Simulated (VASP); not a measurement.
Crystal: TaAl5B.

```
CELL_PARAMETERS angstrom
3.94222 0.00000 0.00000
0.00000 3.94222 0.00000
0.00000 0.00000 6.36572
ATOMIC_POSITIONS crystal
Ta 0.00000 0.00000 0.50000
Al 0.00000 0.50000 0.30375
Al 0.00000 0.50000 0.69625
Al 0.50000 0.00000 0.30375
Al 0.50000 0.00000 0.69625
Al 0.50000 0.50000 0.00000
B 0.00000 0.00000 0.00000
```

The cell was generated, and may not be a known phase.

* Program: VASP 6.6.1
* Task: relaxation of cell and atoms
* Functional: PBE
* Potentials or basis: VASP PAW PBE potentials, release 64 (Ta_pv, Al, B)
* Cutoff: 500 eV
* k mesh: 4 × 4 × 3
* Occupations: gaussian, width 0.2 eV
* Spin: no spin polarisation

At the start: pressure 34.3 GPa; volume 14.13 Å³/atom.

Task: Where does the relaxation end?

Result: Over 12 steps the energy falls by 798.9 meV/atom and the volume is 16.26 Å³/atom (+15.0 %); space group P4/mmm (No. 123, to 0.1 Å) before and after.

The path:
| step | energy change (eV) | largest force (eV/Å) | pressure (GPa) | volume (Å³) |
| --- | --- | --- | --- | --- |
| 1 | 0.0000 | 4.4208 | 34.33 | 98.93 |
| 2 | -3.1610 | 0.3174 | -11.24 | 148.90 |
| 3 | -3.8724 | 1.0745 | -3.64 | 130.14 |
| 4 | -3.8737 | 1.1134 | -3.23 | 129.44 |
| 5 | -4.3390 | 0.9997 | -2.73 | 125.34 |
| 6 | -5.3818 | 0.1880 | 1.93 | 112.98 |
| 7 | -5.3439 | 0.4906 | 6.82 | 107.03 |
| 8 | -5.4294 | 0.0891 | 3.78 | 110.41 |
| 9 | -5.4377 | 0.6130 | -3.03 | 116.24 |
| 10 | -5.5298 | 0.3844 | 0.11 | 113.37 |
| 11 | -5.5711 | 0.2264 | -0.16 | 113.56 |
| 12 | -5.5924 | 0.0100 | -0.41 | 113.80 |

Final structure:
```cif
data_structure
_symmetry_space_group_name_H-M 'P 1'
_symmetry_Int_Tables_number 1
_cell_length_a 3.7968
_cell_length_b 3.7968
_cell_length_c 7.8941
_cell_angle_alpha 90.000
_cell_angle_beta 90.000
_cell_angle_gamma 90.000
_cell_volume 113.80
loop_
_atom_site_label
_atom_site_type_symbol
_atom_site_fract_x
_atom_site_fract_y
_atom_site_fract_z
_atom_site_occupancy
Ta1 Ta 0.00000 0.00000 0.50000 1
Al1 Al 0.00000 0.50000 0.24689 1
Al2 Al 0.00000 0.50000 0.75311 1
Al3 Al 0.50000 0.00000 0.24689 1
Al4 Al 0.50000 0.00000 0.75311 1
Al5 Al 0.50000 0.50000 0.00000 1
B1 B 0.00000 0.00000 0.00000 1
```

Caveat: the k points lie up to 0.41 Å⁻¹ apart in the final cell, too coarse for converged energies and pressures of a metal; the volume moved by over 15 % at a fixed basis, so the end points are rough.

Timing: the PBE cell relaxation behind this (7 atoms in its input) took 6.5 min (wall time) on one MPI rank of Intel Xeon 8481C. Command: `mpirun -np 1 vasp_std > vasp.out`. The host was shared, so the time is rough.
